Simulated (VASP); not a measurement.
Wanted: the native input for a VASP 6.6.1 run.

* Task: relaxation of shape and atoms at fixed volume
* Functional: PBE
* Potentials or basis: VASP PAW PBE potentials, release 64 (Te)
* Cutoff: 600 eV
* k mesh: 14 × 14 × 8
* Occupations: fermi-dirac, width 0.1 eV
* Spin: no spin polarisation
* Dipole correction: no
* Further INCAR settings: ALGO = Normal; EDIFF = 1e-07; IBRION = 2; EDIFFG = -0.005; NSW = 50; ISIF = 4

The structure of Te lies in POSCAR:

```
Te
1.0
    3.6116327367      0.0000000000      0.0000000000
   -1.8058163684      3.1277656991      0.0000000000
    0.0000000000      0.0000000000      3.9008250301
Te
2
Direct
    0.3333333333      0.6666666667      0.2500000000
    0.6666666667      0.3333333333      0.7500000000
```

This isn't the form of Te at room conditions, which is trigonal, of chains.

One way to write it, as run:

INCAR

```
SYSTEM = Te
ALGO     = Normal         ! electronic algorithm
EDIFF    = 1E-7           ! SCF threshold, eV
EDIFFG   = -0.005         ! ionic threshold
ENCUT    = 600            ! plane-wave cutoff, eV
GGA      = PE             ! functional
IBRION   = 2              ! ionic algorithm
ISIF     = 4              ! what is computed and relaxed
ISMEAR   = -1             ! smearing method
LASPH    = .True.         ! aspherical terms in the spheres
LCHARG   = .False.        ! write CHGCAR
LREAL    = .False.        ! projectors in reciprocal space
LWAVE    = .False.        ! write WAVECAR
NELM     = 100            ! most SCF steps
NSW      = 50             ! ionic steps
PREC     = Accurate       ! precision mode
SIGMA    = 0.1            ! smearing width, eV
```

KPOINTS

```
k-points
0
Gamma
  14 14 8
  0 0 0
```

Potentials or basis: VASP PAW PBE potentials, release 64 (Te).

The run is started by

```console
$ cat potpaw_PBE.64/Te/POTCAR > POTCAR
$ mpirun -np 1 vasp_std > vasp.out
```

It gave:

| Property | Result |
| --- | --- |
| Energy gained by relaxing | 273.3 meV/atom |
| Ionic steps | 4 |
| Pressure after relaxing | 26.1 GPa |
| Band gap on the k mesh | zero (bands 6 and 7 overlap by 5.64 eV) |

Caveat: a cell axis changed by over 15 % at a fixed basis, so the end point is rough; spin-orbit coupling is left out, which moves the levels of the heavy elements.

Run time: 56 s on 1 thread of Intel Xeon 8481C (shared host), peak memory 0.21 GiB.
